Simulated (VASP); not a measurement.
A run of VASP 6.6.1 is set up as follows.

INCAR

```
SYSTEM = Ga4As3N
  PREC = Accurate
  ENCUT = 520
  EDIFF = 1E-6
  ISMEAR = 0
  SIGMA = 0.1
  LREAL = .False.
  LASPH = .True.
  NELM = 100
  ALGO = Normal
  ISIF = 2
  LWAVE = .False.
  LCHARG = .False.
  GGA = PE
  NBANDS = 46
```

The input KPOINTS:

```
Automatic mesh
0
Gamma
  4 4 6
  0 0 0
```

POSCAR

```
Ga4As3N
1.0
    4.1718158385     -5.1894222831      0.0000000000
    4.1718158385      5.1894222831      0.0000000000
    0.0000000000      0.0000000000      3.2045119738
Ga As N
4 3 1
Direct
    0.8211449836      0.8211449836      0.0000000000
    0.7472410865      0.2527589135      0.5000000000
    0.2527589135      0.7472410865      0.5000000000
    0.1788550164      0.1788550164      0.0000000000
    0.0000000000      0.5000000000      0.0000000000
    0.5000000000      0.5000000000      0.5000000000
    0.5000000000      0.0000000000      0.0000000000
    0.0000000000      0.0000000000      0.5000000000
```

Potentials or basis: VASP PAW PBE potentials, release 64 (Ga_d, As, N).

Run with:

```sh
$ cat potpaw_PBE.64/Ga_d/POTCAR potpaw_PBE.64/As/POTCAR potpaw_PBE.64/N/POTCAR > POTCAR
$ mpirun -np 1 vasp_std > vasp.out
```

Task: What does it give for the largest force?

Result: 0.022 eV/Å.

Task: Predict the band gap on the k mesh.

Result: Zero (bands 36 and 37 overlap by 2.20 eV).

Task: What does it give for the pressure?

Result: 0.2 GPa.

Forces in eV/Å, atoms in the order of the input:
```
Ga  -0.022  0.000  0.000
Ga   0.000 -0.014  0.000
Ga   0.000  0.014  0.000
Ga   0.022  0.000  0.000
As   0.000  0.000  0.000
As   0.000  0.000  0.000
As   0.000  0.000  0.000
N    0.000  0.000  0.000
```

Cost: the PBE single point behind this (8 atoms in its input) needed 5 min of wall time on one MPI rank of Intel Xeon 8259CL. The host was shared, so the time is rough.
